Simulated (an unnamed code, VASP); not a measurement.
**HgTe in VASP and in the unnamed code**

The input INCAR:

```
  PREC = Accurate
  ENCUT = 520
  EDIFF = 1E-7
  ISMEAR = 0
  SIGMA = 0.15
  LREAL = False
  LASPH = True
  NELM = 80
  ALGO = Normal
  ISIF = 2
  LWAVE = False
  LCHARG = True
  GGA = PS
  LELF = True
  LVHAR = True
  NBANDS = 16
```

KPOINTS

```
regular mesh
0
Gamma
  14 14 14
```

POSCAR

```
HgTe
1.0
   -1.0191684948      2.8027133608      2.8027133608
    2.8027133608     -1.0191684948      2.8027133608
    2.8027133608      2.8027133608     -1.0191684948
Hg Te
1 1
Direct
    0.0000000000      0.0000000000      0.0000000000
    0.7500000000      0.7500000000      0.7500000000
```

Input for the unnamed code:

```yaml
crystal:
  lattice:
    - [-1.0191684948, 2.8027133608, 2.8027133608]
    - [2.8027133608, -1.0191684948, 2.8027133608]
    - [2.8027133608, 2.8027133608, -1.0191684948]
  atoms:
    - { symbol: Hg, position: [0.0, 0.0, 0.0] }
    - { symbol: Te, position: [0.75, 0.75, 0.75] }
basis:
  ecutwfc: 420
kpoints:
  mp_grid: { grid: [14, 14, 14] }
hamiltonian:
  xc: pbesol
scf:
  occupations: { method: gaussian, width: 0.15 }
output:
  forces: true
  stress: true
  eigenvalues: true
```

Alike in both runs: task single point; functional PBEsol; k mesh 14 × 14 × 14; occupations gaussian, width 0.15 eV; no spin polarisation.

|  | VASP | unnamed code |
| --- | --- | --- |
| version | VASP 6.6.1 | unnamed code |
| potentials or method | VASP PAW PBE potentials, release 64 (Hg, Te), cutoff 520 eV | scalar-relativistic, plane waves, PAW |
| valence electrons in the cell | 18 | 36 |

|  | VASP | unnamed code | unnamed code less VASP |
| --- | --- | --- | --- |
| gap on the k mesh at the Fermi level (eV) | none | none | - |
| rms of the force components (eV/Å) | 13.523 | 13.436 | -0.0865 |

VASP's potentials were made for PBE, not for PBEsol. Atom by atom the forces differ by 0.086 eV/Å (rms over components). A gap of «none» marks a metal or a gap that the smearing closes. VASP's potentials hold 18 valence electrons a cell and the unnamed code's 36, so a difference there can come from the potentials and not from the codes.

Neither program's run includes spin-orbit coupling.

Run times:

- unnamed code: 28 s of wall time on 1 thread of an Intel Xeon at 2.7 GHz, started by `dft run input.yaml --threads 1 --pin off --max-ram 2560MiB --backend cpu --events-out ev --progress --plain --runs-dir out`.

Each time is that of a single run on a host shared with other jobs, which can slow it. A run may also have computed things that aren't shown. The unnamed code was a development build.
